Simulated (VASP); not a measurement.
Input of a VASP 6.6.1 run:

Contents of INCAR:

```
PREC     = Accurate       # precision mode
ENCUT    = 520            # plane-wave cutoff, eV
EDIFF    = 1E-6           # SCF threshold, eV
ISMEAR   = 0              # smearing method
SIGMA    = 0.1            # smearing width, eV
LREAL    = False          # projectors in reciprocal space
LASPH    = True           # aspherical terms in the spheres
NELM     = 60             # most SCF steps
ALGO     = Normal         # electronic algorithm
ISIF     = 2              # what is computed and relaxed
LWAVE    = False          # write WAVECAR
LCHARG   = True           # write CHGCAR
GGA      = PE             # functional
LELF     = True           # ELF
LVHAR    = True         
NBANDS   = 46             # bands
```

File KPOINTS:

```
regular mesh
0
Gamma
  4 4 4
```

The input POSCAR:

```
InGa3P4
1.0
   -2.6215807217      2.6215807217      5.3302977023
    2.6215807217     -2.6215807217      5.3302977023
    2.6215807217      2.6215807217     -5.3302977023
In Ga P
1 3 4
Direct
    0.0000000000      0.0000000000      0.0000000000
    0.7500000000      0.2500000000      0.5000000000
    0.2500000000      0.7500000000      0.5000000000
    0.5000000000      0.5000000000      0.0000000000
    0.5000000000      0.0000000000      0.5000000000
    0.0000000000      0.5000000000      0.5000000000
    0.2679101671      0.2679101671      0.0000000000
    0.7320898329      0.7320898329      0.0000000000
```

Potentials or basis: VASP PAW PBE potentials, release 64 (In_d, Ga_d, P).

Launch:

```bash
$ cat potpaw_PBE.64/In_d/POTCAR potpaw_PBE.64/Ga_d/POTCAR potpaw_PBE.64/P/POTCAR > POTCAR
$ mpirun -np 1 vasp_std > vasp.out
```

Problem. Predict the band gap on the k mesh.

Solution. Zero (bands 36 and 37 overlap by 1.82 eV).

Problem. Predict the pressure.

Solution. 0.0 GPa.

Problem. Predict the largest force.

Solution. 0.006 eV/Å.

Stress tensor (GPa, compression positive):
```
-0.07  0.00  0.00
 0.00 -0.07  0.00
 0.00  0.00  0.07
```

Caveat: spin-orbit coupling is left out, which moves the levels of the heavy elements.

Timing: the PBE single point behind this (8 atoms in its input) took 66 s (wall time) on one MPI rank of AMD EPYC 9R45 (Zen 5). The host was shared with other jobs.
